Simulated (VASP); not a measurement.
# HfS2 in VASP: single point with PBEsol

Aim: the single point of HfS2 with PBEsol.

Program: VASP 6.6.1. These are calculated values, not measurements. Logs are shortened: lines on timing, memory, paths and dates and some standing lists are left out, and cuts for length are marked.

## (1) The cell of the first run

The cell holds a slab with vacuum, 9 atoms: a = 6.368 Å, b = 6.368 Å, c = 21.480 Å, α = 90.00°, β = 90.00°, γ = 120.00°.

## (2) Single point, PBEsol

Contents of INCAR:

```
ALGO     = Normal         # electronic algorithm
DIPOL    = 0.5 0.5 0.416
EDIFF    = 1E-6           # SCF threshold, eV
ENCUT    = 400            # plane-wave cutoff, eV
GGA      = PS             # functional
GGA_COMPAT= False        
IDIPOL   = 3            
ISIF     = 2              # what is computed and relaxed
ISMEAR   = 0              # smearing method
LASPH    = True           # aspherical terms in the spheres
LCHARG   = False          # write CHGCAR
LDIPOL   = True         
LREAL    = False          # projectors in reciprocal space
LWAVE    = False          # write WAVECAR
NBANDS   = 43             # bands
NELM     = 120            # most SCF steps
NELMDL   = -8           
PREC     = Accurate       # precision mode
SIGMA    = 0.04           # smearing width, eV
```

Contents of KPOINTS:

```
k-points
0
Gamma
  6 6 1
```

Contents of POSCAR:

```
HfS2
1.0
    0.0000000000      6.3676640104      0.0000000000
   -5.5145587958     -3.1838320052      0.0000000000
    0.0000000000      0.0000000000     21.4800000000
S Hf
6 3
Direct
    0.6666670000      0.6666670000      0.3502099302
    0.3334085963      1.0000454846      0.3502099158
    1.0000237768      0.3334049146      0.3502099269
    0.3333111854      0.3333528030      0.4817080169
    1.0000682715      0.6667602596      0.4817077540
    0.6667186950      1.0000031809      0.4817069717
    0.3333649826      0.6667038488      0.4156807090
    0.0000342888      0.0000391369      0.4156490304
    0.6666989588      0.3333730939      0.4156610097
```

Potentials or basis: VASP PAW PBE potentials, release 64 (S, Hf_pv).

Launch:

```bash
> cat potpaw_PBE.64/S/POTCAR potpaw_PBE.64/Hf_pv/POTCAR > POTCAR
> mpirun -np 1 vasp_std > vasp.out
```

OUTCAR:

```text
EDIFF = 1E-6
   ENCUT = 400
   GGA = PS
   ISIF = 2
   ISMEAR = 0
   LASPH = True
   LREAL = False
   NELM = 120
   NELMDL = -8
   PREC = Accurate

 ion  position               nearest neighbor table
   1  0.667  0.667  0.350-   9 2.55   8 2.55   7 2.55
   2  0.333  0.000  0.350-   9 2.55   8 2.55   7 2.55
   3  0.000  0.333  0.350-   9 2.55   8 2.55   7 2.55
   4  0.333  0.333  0.482-   7 2.55   8 2.55   9 2.55
   5  0.000  0.667  0.482-   7 2.55   8 2.55   9 2.55
   6  0.667  0.000  0.482-   7 2.55   8 2.55   9 2.55
   7  0.333  0.667  0.416-   2 2.55   3 2.55   1 2.55   4 2.55   6 2.55   5 2.55   8 3.68   9 3.68
                             8 3.68   9 3.68   9 3.68   8 3.68
   8  0.000  0.000  0.416-   1 2.55   3 2.55   2 2.55   6 2.55   5 2.55   4 2.55   9 3.68   7 3.68
                             7 3.68   9 3.68   9 3.68   7 3.68
   9  0.667  0.333  0.416-   3 2.55   2 2.55   1 2.55   6 2.55   4 2.55   5 2.55   8 3.68   7 3.68
                             7 3.68   8 3.68   7 3.68   8 3.68

  LATTYP: Found a hexagonal cell.
 ALAT       =     6.3676640104
 C/A-ratio  =     3.3732935602

  Lattice vectors:

 A1 = (   0.0000000000,   6.3676640104,   0.0000000000)
 A2 = (  -5.5145587958,  -3.1838320052,   0.0000000000)
 A3 = (   0.0000000000,   0.0000000000,  21.4800000000)

Analysis of symmetry for initial positions (statically):
=====================================================================
 Subroutine PRICEL returns:
 Original cell was already a primitive cell.

 Routine SETGRP: Setting up the symmetry group for a
 hexagonal supercell.

 Subroutine GETGRP returns: Found  3 space group operations
 (whereof  1 operations were pure point group operations)
 out of a pool of 24 trial point group operations.

The static configuration has the point symmetry C_1 .
 The point group associated with its full space group is C_3 .

Analysis of symmetry for dynamics (positions and initial velocities):
=====================================================================
 Subroutine PRICEL returns:
 Original cell was already a primitive cell.

 Routine SETGRP: Setting up the symmetry group for a
 hexagonal supercell.

 Subroutine GETGRP returns: Found  3 space group operations
 (whereof  1 operations were pure point group operations)
 out of a pool of 24 trial point group operations.

The dynamic configuration has the point symmetry C_1 .
 The point group associated with its full space group is C_3 .

 Subroutine INISYM returns: Found  3 space group operations
 (whereof  1 operations are pure point group operations),
 and found     1 'primitive' translations

----------------------------------------------------------------------------------------

                                     Primitive cell

  volume of cell :     754.2671

  direct lattice vectors                    reciprocal lattice vectors
     0.000000000  6.367664010  0.000000000    -0.090669085  0.157043462  0.000000000
    -5.514558796 -3.183832005  0.000000000    -0.181338170  0.000000000  0.000000000
     0.000000000  0.000000000 21.480000000     0.000000000  0.000000000  0.046554935

  length of vectors
     6.367664010  6.367664010 21.480000000     0.181338170  0.181338170  0.046554935

  position of ions in fractional coordinates (direct lattice)
     0.666667000  0.666667000  0.350209930
     0.333408596  0.000045485  0.350209916
     0.000023777  0.333404915  0.350209927
     0.333311185  0.333352803  0.481708017
     0.000068271  0.666760260  0.481707754
     0.666718695  0.000003181  0.481706972
     0.333364983  0.666703849  0.415680709
     0.000034289  0.000039137  0.415649030
     0.666698959  0.333373094  0.415661010

  ion indices of the primitive-cell ions
   primitive index   ion index
                 1           1
                 2           2
                 3           3
                 4           4
                 5           5
                 6           6
                 7           7
                 8           8
                 9           9

----------------------------------------------------------------------------------------

 KPOINTS: k-points

Automatic generation of k-mesh.
 Grid dimensions read from file:
 generate k-points for:    6    6    1

 Generating k-lattice:

  Cartesian coordinates                     Fractional coordinates (reciprocal lattice)
    -0.015111514  0.026173910  0.000000000     0.166666667  0.000000000  0.000000000
    -0.030223028  0.000000000  0.000000000     0.000000000  0.166666667  0.000000000
     0.000000000  0.000000000  0.046554935     0.000000000  0.000000000  1.000000000

  Length of vectors
     0.030223028  0.030223028  0.046554935

  Shift w.r.t. Gamma in fractional coordinates (k-lattice)
     0.000000000  0.000000000  0.000000000

 Subroutine IBZKPT returns following result:
 ===========================================

 Found      8 irreducible k-points:

 Following reciprocal coordinates:
            Coordinates               Weight
  0.000000  0.000000  0.000000      1.000000
  0.166667  0.000000  0.000000      6.000000
  0.333333  0.000000  0.000000      6.000000
  0.500000  0.000000  0.000000      3.000000
  0.166667  0.166667  0.000000      6.000000
  0.333333  0.166667  0.000000      6.000000
 -0.333333  0.500000  0.000000      6.000000
  0.333333  0.333333  0.000000      2.000000
   k-points           NKPTS =      8   k-points in BZ     NKDIM =      8   number of bands    NBANDS=     43
   number of dos      NEDOS =    301   number of ions     NIONS =      9
   total plane-waves  NPLWV = 246960
   dimension x,y,z NGX =    42 NGY =   42 NGZ =  140
   dimension x,y,z NGXF=    84 NGYF=   84 NGZF=  280
   ions per type =               6   3
   NGX,Y,Z   is equivalent  to a cutoff of  10.97, 10.97, 10.84 a.u.
   NGXF,Y,Z  is equivalent  to a cutoff of  21.93, 21.93, 21.67 a.u.
 SYSTEM =  unknown system
   PREC   = accura    normal or accurate (medium, high low for compatibility)
   ISTART =      0    job   : 0-new  1-cont  2-samecut
   ICHARG =      2    charge: 1-file 2-atom 10-const
   ISPIN  =      1    spin polarized calculation?
   LNONCOLLINEAR =      F non collinear calculations
   LSORBIT =      F    spin-orbit coupling
   LASPH  =      T    aspherical Exc in radial PAW
   ENCUT  =  400.0 eV  29.40 Ry    5.42 a.u.  10.38 10.38 35.03*2*pi/ulx,y,z
   NELM   =    120;   NELMIN=  2; NELMDL= -8     # of ELM steps
   EDIFF  = 0.1E-05   stopping-criterion for ELM
   LREAL  =      F    real-space projection
   EDIFFG = 0.1E-04   stopping-criterion for IOM
   NSW    =      0    number of steps for IOM
   IBRION =     -1    ionic relax: 0-MD 1-quasi-New 2-CG
   NFREE  =      0    steps in history (QN), initial steepest desc. (CG)
   ISIF   =      2    stress and relaxation
   ISYM   =      2    0-nonsym 1-usesym 2-fastsym
   POTIM  = 0.5000    time-step for ionic-motion
   TEBEG  =    0.0;   TEEND  =   0.0 temperature during run
   PSTRESS=    0.0 pullay stress
   NELECT =      66.0000    total number of electrons
   NUPDOWN=      -1.0000    fix difference up-down
   EMIN   =  10.00;   EMAX   =-10.00  energy-range for DOS
   EFERMI =   0.00;   METHOD = LEGACY
   ISMEAR =     0;   SIGMA  =   0.04  broadening in eV -4-tet -1-fermi 0-gaus
   EFERMI_NEDOS =   21; number of points for ismear=-14 and -15
   IALGO  =     38    algorithm
   IMIX   =      4    mixing-type and parameters
     AMIX     =   0.40;   BMIX     =  1.00
     AMIX_MAG =   1.60;   BMIX_MAG =  1.00
  volume/ion in A,a.u.               =      83.81       565.56
  Fermi-wavevector in a.u.,A,eV,Ry     =   0.726799  1.373451  7.187101  0.528237
  Thomas-Fermi vector in A             =   1.817863
   LORBIT       =      0    0 simple, 1 ext, 2 COOP (PROOUT), +10 PAW based schemes
   GGA     = PS    functional components
   LHFCALC =     F    Hartree Fock is set to
   AEXX    =    0.0000 exact exchange contribution
   IVDW    =     0    specifies the selected vdW correction
   LEPSILON=     F    determine dielectric tensor
   LRPA    =     F    only Hartree local field effects (RPA)
 non-spin polarized calculation
 Gauss-broadening in eV      SIGMA  =   0.04
  energy-cutoff  :      400.00
  volume of cell :      754.27
 maximum number of plane-waves:     13733
 NGX is ok and might be reduce to    42
   NGX = 21   NGY = 21   NGZ = 71

 dipolmoment           0.000000      0.000000     -0.000000 electrons x Angstroem

 number of electron      66.0000005 magnetization

 dipolmoment           0.000000      0.000000      0.007886 electrons x Angstroem

 Free energy of the ion-electron system (eV)
  ---------------------------------------------------
  ext. energy  EPLUGINS =         0.00000000
  ---------------------------------------------------
  free energy    TOTEN  =       -71.97664110 eV

  energy without entropy =      -71.97664110  energy(sigma->0) =      -71.97664110

 E-fermi :  -3.7158     XC(G=0):  -3.0493

 val. band max:       -3.9296139423   @ k =   0.0000   0.0000   0.0000
 cond. band min:      -2.5525855642   @ k =   0.5000   0.0000   0.0000
 fundamental gap:      1.3770283781
 Fermi energy:        -3.7157516663

 k-point     1 :       0.0000    0.0000    0.0000
  band No.  band energies     occupation
      1     -34.5321      2.00000
      2     -34.5321      2.00000
      3     -34.5314      2.00000
      4     -34.5314      2.00000
      5     -34.5257      2.00000
      6     -34.4886      2.00000
[... 35 lines left out ...]
     42      -0.2692      0.00000
     43       1.4701      0.00000

 k-point     2 :       0.1667    0.0000    0.0000
  band No.  band energies     occupation
      1     -34.5592      2.00000
      2     -34.5515      2.00000
      3     -34.5228      2.00000
      4     -34.5012      2.00000
      5     -34.4969      2.00000
      6     -34.4898      2.00000
[... 268 lines left out ...]
 k-point     8 :       0.3333    0.3333    0.0000
  band No.  band energies     occupation
      1     -34.5429      2.00000
      2     -34.5427      2.00000
      3     -34.5426      2.00000
      4     -34.5007      2.00000
      5     -34.5004      2.00000
      6     -34.5001      2.00000
[... 35 lines left out ...]
     42       0.0178      0.00000
     43       1.7834      0.00000

------------------------ aborting loop because EDIFF is reached ----------------------------------------

 vacuum level on the upper side and lower side of the slab       (xc-potential included)        -0.157        -0.197

  FORCE on cell =-STRESS in cart. coord.  units (eV):
  Direction    XX          YY          ZZ          XY          YZ          ZX
  --------------------------------------------------------------------------------------
  -------------------------------------------------------------------------------------
  Total       -5.2024745     -5.2024745     -0.8463007     -0.0000001      0.0000000     -0.0000000
  in kB      -11.0508416    -11.0508416     -1.7976706     -0.0000002      0.0000000     -0.0000000
  external PRESSURE =      -7.9664512 kB  Pullay stress =       0.0000000 kB

 VOLUME and BASIS-vectors are now :
 -----------------------------------------------------------------------------
  energy-cutoff  :      400.00
  volume of cell :      754.27
      direct lattice vectors                 reciprocal lattice vectors
     0.000000000  6.367664010  0.000000000    -0.090669085  0.157043462  0.000000000
    -5.514558796 -3.183832005  0.000000000    -0.181338170  0.000000000  0.000000000
     0.000000000  0.000000000 21.480000000     0.000000000  0.000000000  0.046554935

 POSITION                                       TOTAL-FORCE (eV/Angst)
 -----------------------------------------------------------------------------------
     -3.67637      2.12256      7.52251        -0.000846      0.000242      0.039211
     -0.00025      2.12289      7.52251         0.000213     -0.000853      0.039211
     -1.83858     -1.06135      7.52251         0.000632      0.000611      0.039211
     -1.83829      1.06107     10.34709         0.000272      0.002103     -0.142156
     -3.67689     -2.12242     10.34708         0.001686     -0.001287     -0.142156
     -0.00002      4.24543     10.34707        -0.001957     -0.000816     -0.142156
     -3.67658      0.00008      8.92882         0.000000     -0.000000      0.101686
     -0.00022      0.00009      8.92814         0.000000      0.000000      0.102539
     -1.83841      3.18391      8.92840         0.000000     -0.000000      0.104608
 -----------------------------------------------------------------------------------
    total drift:                               -0.005361      0.032171     -0.000668

  FREE ENERGIE OF THE ION-ELECTRON SYSTEM (eV)
  ---------------------------------------------------
  free  energy   TOTEN  =       -71.9766410980 eV

  energy  without entropy=      -71.9766410980  energy(sigma->0) =      -71.97664110

 vacuum level on the upper side and lower side of the slab         2.429         2.387
```

Wall time 12 min (1 thread of Intel Xeon Platinum 8175M at 2.50GHz (Skylake/Cascade Lake), shared host); peak memory 0.57 GiB.

Results:

| Quantity | Value |
| --- | --- |
| Free energy | -71.9766 eV |
| Largest force | 0.142 eV/Å |
| Band gap on the k mesh | 1.38 eV |

Forces in eV/Å, atoms in the order of the input:
```
S   -0.001  0.000  0.039
S    0.000 -0.001  0.039
S    0.001  0.001  0.039
S    0.000  0.002 -0.142
S    0.002 -0.001 -0.142
S   -0.002 -0.001 -0.142
Hf   0.000  0.000  0.102
Hf   0.000  0.000  0.103
Hf   0.000  0.000  0.105
```

Caveat: the PAW data sets were made with another functional, which shifts forces and pressure a little; spin-orbit coupling is left out, which moves the levels of the heavy elements.
